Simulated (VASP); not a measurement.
HfO2: single point with PBE+D3(BJ)

HfO2, a slab with vacuum:

```xyz
6
Lattice="3.1091 0.0000 0.0000 -1.5546 2.6926 0.0000 0.0000 0.0000 22.1637" Properties=species:S:1:pos:R:3 pbc="T T T"
Hf    0.0000    0.0000    5.6659
Hf    0.0000    0.0000   11.9978
O     0.0000    1.7950    6.8318
O     0.0000    1.7950    4.5000
O     0.0000    1.7950   13.1637
O     0.0000    1.7950   10.8318
```

```json
{
 "Program": "VASP 6.6.1",
 "Task": "single point",
 "Functional": "PBE",
 "Dispersion": "D3(BJ)",
 "Potentials or basis": "VASP PAW PBE potentials, release 64 (Hf_pv, O)",
 "Cutoff": "520 eV",
 "k mesh": "9 × 9 × 1",
 "Occupations": "gaussian, width 0.05 eV",
 "Spin": "no spin polarisation"
}
```

```
Largest force              : 0.157 eV/Å
Band gap on the k mesh     : 2.04 eV (least direct gap 2.09 eV)
Dispersion energy per atom : -0.128 eV
```

Forces on the atoms (eV/Å):
```
Hf   0.000  0.000  0.036
Hf   0.000  0.000 -0.036
O    0.000  0.000 -0.141
O    0.000  0.000  0.157
O    0.000  0.000 -0.157
O    0.000  0.000  0.141
```

Levels at points of the mesh, in eV from the valence-band top:
```csv
k point,band 18,band 19,band 20,band 21,band 22,band 23,band 24,band 25,band 26,band 27
"(0.00, 0.00, 0.00)",-1.79,-1.79,-1.79,-0.32,-0.17,3.46,3.59,5.31,5.33,6.08
```

Run time: 2.1 min on 1 thread of Intel(R) Xeon(R) Processor (Emerald Rapids), with other jobs on the host, peak memory 0.32 GiB.

Caveat: spin-orbit coupling is left out, which moves the levels of the heavy elements.
